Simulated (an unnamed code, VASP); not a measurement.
LaSc2F in VASP and in the unnamed code

INCAR

```
SYSTEM = LaSc2F
PREC = Accurate
ENCUT = 600
EDIFF = 1E-6
ISMEAR = 0
SIGMA = 0.1
LREAL = .FALSE.
LASPH = .TRUE.
NELM = 200
ALGO = Normal
ISIF = 2
LWAVE = .FALSE.
LCHARG = .FALSE.
ISPIN = 2
MAGMOM = 0 1 1 0
LORBIT = 11
LMAXMIX = 6
GGA = PE
NBANDS = 32
GGA_COMPAT = .FALSE.
```

KPOINTS

```
regular mesh
0
G
  6 6 6
  0 0 0
```

POSCAR

```
LaSc2F
1.0
   -1.9271385664      1.9271385664      5.9979674657
    1.9271385664     -1.9271385664      5.9979674657
    1.9271385664      1.9271385664     -5.9979674657
La Sc F
1 2 1
Direct
    0.0000000000      0.0000000000      0.0000000000
    0.6910839177      0.6910839177      0.0000000000
    0.3089160823      0.3089160823      0.0000000000
    0.5000000000      0.5000000000      0.0000000000
```

Input for the unnamed code:

```yaml
crystal:
  lattice:
    - [-1.9271385664, 1.9271385664, 5.9979674657]
    - [1.9271385664, -1.9271385664, 5.9979674657]
    - [1.9271385664, 1.9271385664, -5.9979674657]
  atoms:
    - { symbol: La, position: [0.0, 0.0, 0.0] }
    - { symbol: Sc, position: [0.6910839177, 0.6910839177, 0.0], spin: 1.0 }
    - { symbol: Sc, position: [0.3089160823, 0.3089160823, 0.0], spin: 1.0 }
    - { symbol: F, position: [0.5, 0.5, 0.0] }
basis:
  ecutwfc: 420
kpoints:
  mp_grid: { grid: [6, 6, 6] }
hamiltonian:
  xc: pbe
scf:
  occupations: { method: gaussian, width: 0.1 }
  lower_state_search: "off"
output:
  forces: true
  stress: true
  eigenvalues: true
  populations: true
magnetization:
  spin_polarized: true
```

Alike in both runs: task single point; functional PBE; k mesh 6 × 6 × 6; occupations gaussian, width 0.1 eV; collinear spin.

|  | VASP | unnamed code |
| --- | --- | --- |
| version | VASP 6.6.1 | unnamed code |
| potentials or method | VASP PAW PBE potentials, release 64 (La, Sc_sv, F) | scalar-relativistic, plane waves, PAW |
| plane-wave cutoff (eV) | 600 | 420 |
| valence electrons in the cell | 40 | 40 |

```tsv
	VASP	unnamed code	unnamed code less VASP
gap on the k mesh at the Fermi level (eV)	none	none	-
pressure (GPa)	0.0	0.0	0.00
traceless stress, the component that is largest in VASP (GPa)	0.26	0.13	-0.133
rms of the force components (eV/Å)	0.002	0.010	+0.0083
net moment per atom (μB)	0.00	0.00	0.000
```

Atom by atom the forces differ by 0.008 eV/Å (rms over components). A gap of «none» marks a metal or a gap that the smearing closes. The functional is the same, so the differences come from potentials, cutoffs and numerics. The unnamed code's warnings: seeded moment not kept.

The k mesh is coarse, so the values compare programs but aren't converged. Spin-orbit coupling is off throughout.

Time and hardware:

|  | VASP | unnamed code |
| --- | --- | --- |
| wall time | not given | 26 s |
| run on | 1 core | 1 thread |
| processor | Intel Xeon 8259CL | Arm Neoverse V1 |
| launch command | `mpirun -np 1 vasp_std > vasp.out` | `dft run input.yaml --threads 1 --pin off --max-ram 2560MiB --backend cpu --events-out ev --progress --plain --runs-dir out` |

Each run was timed once on a shared host, so it is rough. A time includes anything else that the run computed. The unnamed code was a development build. These times show the scale of the cost.
